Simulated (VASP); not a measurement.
The system is BN.

```
B N
1.0
     2.50084    0.00000    0.00000
    -1.25042    2.16579    0.00000
     0.00000    0.00000    6.89314
B N
2 2
Direct
  0.33333 0.66667 0.25000
  0.66667 0.33333 0.75000
  0.66667 0.33333 0.25000
  0.33333 0.66667 0.75000
```

Program: VASP 6.6.1. Alike in all runs: task single point; no spin polarisation; cell as given; smearing gaussian 0.01 eV.

**Question.** Order these runs on this cell by their pressure, lowest first.
A. level LDA; potentials or basis VASP PAW LDA potentials, release 64 (B, N); k mesh 9 × 9 × 4; cutoff (eV) 600
B. level r2SCAN; potentials or basis VASP PAW PBE potentials, release 64 (B, N); k mesh 9 × 9 × 4; cutoff (eV) 660
C. level PBE; potentials or basis VASP PAW PBE potentials, release 64 (B, N); k mesh 12 × 12 × 4; cutoff (eV) 600

**Answer.** A (-3.5 GPa), B (0.4 GPa), C (3.7 GPa).

Caveats: the cell stands under tension (at least some runs); the PAW data sets were made with another functional, which shifts forces and pressure a little (at least some runs); the cell stands under pressure (at least some runs); this functional lacks dispersion, which binds layers or chains, so the pressure and a relaxed spacing across them are unreliable (at least some runs).

Wall times with 4 atoms in the input: LDA single point, 13 s on one MPI rank of Intel Xeon 8481C; PBE single point, 29 s on one MPI rank of Intel Xeon 8481C; r2SCAN single point, 1.7 min on one MPI rank of Intel Xeon (Emerald Rapids). Launch command: `mpirun -np 1 vasp_std > vasp.out`. This isn't a like-for-like benchmark. The hosts were shared with other jobs, which can slow a run.
